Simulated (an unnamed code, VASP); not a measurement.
**Two plane-wave programs on ZnO**

```
Zn O
1.0
     3.27181    0.00000    0.00000
    -1.63591    2.83347    0.00000
     0.00000    0.00000   10.63000
Zn O
4 4
Direct
  0.66667 0.33333 0.84410
  0.33333 0.66667 0.34410
  0.00000 0.00000 0.59431
  0.00000 0.00000 0.09431
  0.66667 0.33333 0.65592
  0.33333 0.66667 0.15592
  0.00000 0.00000 0.40568
  0.00000 0.00000 0.90568
```

Alike in both runs: functional PBE; k mesh 12 × 12 × 4; no spin polarisation.

The unnamed code relaxed the structure, and its values are those at the end. VASP's run is a single point on that final structure, the one shown.

|  | VASP | unnamed code |
| --- | --- | --- |
| version | VASP 6.6.1 | unnamed code |
| potentials or method | VASP PAW PBE potentials, release 64 (Zn, O) | scalar-relativistic, plane waves, PAW |
| plane-wave cutoff (eV) | 600 | 420 |
| occupations | gaussian, width 0.01 eV | fixed |
| valence electrons in the cell | 72 | 72 |

```csv
,VASP,unnamed code,unnamed code less VASP
gap on the k mesh at the Fermi level (eV),0.67,0.69,+0.015
least direct gap on the mesh (eV),0.67,0.69,+0.015
pressure (GPa),0.7,0.0,-0.69
```

Run times:

- unnamed code: 59 s of wall time on 1 thread of an Arm Neoverse V1, started by `dft run input.yaml --threads 1 --pin off --max-ram 2560MiB --backend cpu --events-out ev --progress --plain --runs-dir out`.

Each time is that of a single run on a host shared with other jobs, which can slow it. The unnamed code's time covers its whole relaxation, of 2 steps. The unnamed code was a development build. These times show the scale of the cost.
